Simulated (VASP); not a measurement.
A run of VASP 6.6.1 is set up as follows.

INCAR

```
ALGO = Normal
EDIFF = 1E-6
ENCUT = 500
GGA = PS
GGA_COMPAT = F
ISIF = 2
ISMEAR = 1
ISYM = 0
LASPH = T
LCHARG = F
LREAL = F
LWAVE = F
NBANDS = 35
NELM = 120
PREC = Accurate
SIGMA = 0.117
```

Contents of KPOINTS:

```
Automatic mesh
0
Gamma
  8 8 2
  0.5 0.5 0.5
```

The input POSCAR:

```
Te2Mo
1.0
    3.5182000000      0.0000000000      0.0000000000
   -1.7591000000      3.0468505800      0.0000000000
    0.0000000000      0.0000000000     13.9736000000
Te Mo
4 2
Direct
    0.3333333300      0.6666666700      0.6210000000
    0.6666666700      0.3333333300      0.1210000000
    0.3333333300      0.6666666700      0.8790000000
    0.6666666700      0.3333333300      0.3790000000
    0.3333333300      0.6666666700      0.2500000000
    0.6666666700      0.3333333300      0.7500000000
```

Potentials or basis: VASP PAW PBE potentials, release 64 (Te, Mo_sv).

The run is started by

```sh
$ cat potpaw_PBE.64/Te/POTCAR potpaw_PBE.64/Mo_sv/POTCAR > POTCAR
$ mpirun -np 1 vasp_std > vasp.out
```

Q: Predict the largest force.

A: 0.060 eV/Å.

Q: Predict the band gap on the k mesh.

A: 0.85 eV (least direct gap 1.14 eV).

Q: What does it give for the pressure?

A: -1.0 GPa.

Forces in eV/Å, atoms in the order of the input:
```
Te   0.000  0.000  0.060
Te   0.000  0.000  0.060
Te   0.000  0.000 -0.060
Te   0.000  0.000 -0.060
Mo   0.000  0.000  0.000
Mo   0.000  0.000  0.000
```

Caveat: the PAW data sets were made with another functional, which shifts forces and pressure a little; spin-orbit coupling is left out, which moves the levels of the heavy elements; a shifted mesh leaves out Γ, where band edges can lie; this functional lacks dispersion, which binds layers or chains, so the pressure and a relaxed spacing across them are unreliable. A k mesh can miss the band edges.

The PBEsol single point behind this (6 atoms in its input) took 14 min (wall time) on one MPI rank of virtual AMD Turin. The host was shared, so the time is rough.
